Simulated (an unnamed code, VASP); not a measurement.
**ZrGaH3: VASP beside the unnamed code**

INCAR

```
SYSTEM = ZrGaH3
PREC = Accurate ; ENCUT = 600
EDIFF = 1E-6 ; ISMEAR = 0
SIGMA = 0.1 ; LREAL = .FALSE.
LASPH = .TRUE. ; NELM = 100
ALGO = Normal ; ISIF = 3
LWAVE = .FALSE. ; LCHARG = .FALSE.
GGA = PE ; IBRION = 2
NSW = 90 ; EDIFFG = -0.04
```

File KPOINTS:

```
Automatic mesh
0
G
  6 6 4
  0 0 0
```

POSCAR

```
ZrGaH3
1.0
    3.2671800400      0.0000000000      0.0000000000
   -1.6335900200      2.8294609200      0.0000000000
    0.0000000000      0.0000000000      4.3885796400
Zr Ga H
1 1 3
Direct
    0.0000000000      0.0000000000      0.5000000000
    0.0000000000      0.0000000000      0.0000000000
    0.5000000000      0.0000000000      0.5000000000
    0.0000000000      0.5000000000      0.5000000000
    0.5000000000      0.5000000000      0.5000000000
```

Input for the unnamed code:

```yaml
crystal:
  lattice:
    - [3.26718004, 0.0, 0.0]
    - [-1.63359002, 2.82946092, 0.0]
    - [0.0, 0.0, 4.38857964]
  atoms:
    - { symbol: Zr, position: [0.0, 0.0, 0.5] }
    - { symbol: Ga, position: [0.0, 0.0, 0.0] }
    - { symbol: H, position: [0.5, 0.0, 0.5] }
    - { symbol: H, position: [0.0, 0.5, 0.5] }
    - { symbol: H, position: [0.5, 0.5, 0.5] }
basis:
  ecutwfc: 420
kpoints:
  mp_grid: { grid: [6, 6, 4] }
hamiltonian:
  xc: pbe
scf:
  occupations: { method: gaussian, width: 0.1 }
  lower_state_search: "off"
output:
  forces: true
  stress: true
  eigenvalues: true
relax:
  adjacent_minimum: "off"
  f_tol: 0.04
  max_steps: 70
  cell: { stress_tol: 0.4 }
```

Alike in both runs: task relaxation of cell and atoms; functional PBE; k mesh 6 × 6 × 4; occupations gaussian, width 0.1 eV; no spin polarisation.

```csv
,VASP,unnamed code
version,VASP 6.6.1,unnamed code
potentials or method,"VASP PAW PBE potentials, release 64 (Zr_sv, Ga_d, H), cutoff 600 eV","scalar-relativistic, plane waves, PAW"
valence electrons in the cell,28,28
```

|  | VASP | unnamed code | unnamed code less VASP |
| --- | --- | --- | --- |
| gap on the k mesh at the Fermi level, each at its own relaxed structure (eV) | none | none | - |
| relaxed volume (Å³/atom) | 15.05 | 15.19 | +0.137 |
| relaxed cell length with the largest relative difference (Å) | 5.731 | 5.750 | +0.0189 |

A gap of «none» marks a metal or a gap that the smearing closes.

The k mesh is coarse, so the values compare programs but aren't converged. Noted on VASP's run: the volume moved by over 15 %.

Time and hardware:

|  | VASP | unnamed code |
| --- | --- | --- |
| wall time | not given | 13 s |
| run on | 1 core | 1 thread |
| processor | AMD EPYC 9R45 | Intel Xeon Platinum 8488C (Sapphire Rapids) |
| launch command | `mpirun -np 1 vasp_std > vasp.out` | `dft run input.yaml --threads 1 --pin off --max-ram 2048MiB --backend cpu --events-out ev --progress --plain --runs-dir out` |

Each run was timed once on a host shared with other jobs, which can slow it. The unnamed code's time covers its whole relaxation, of 11 steps. The unnamed code was a development build.
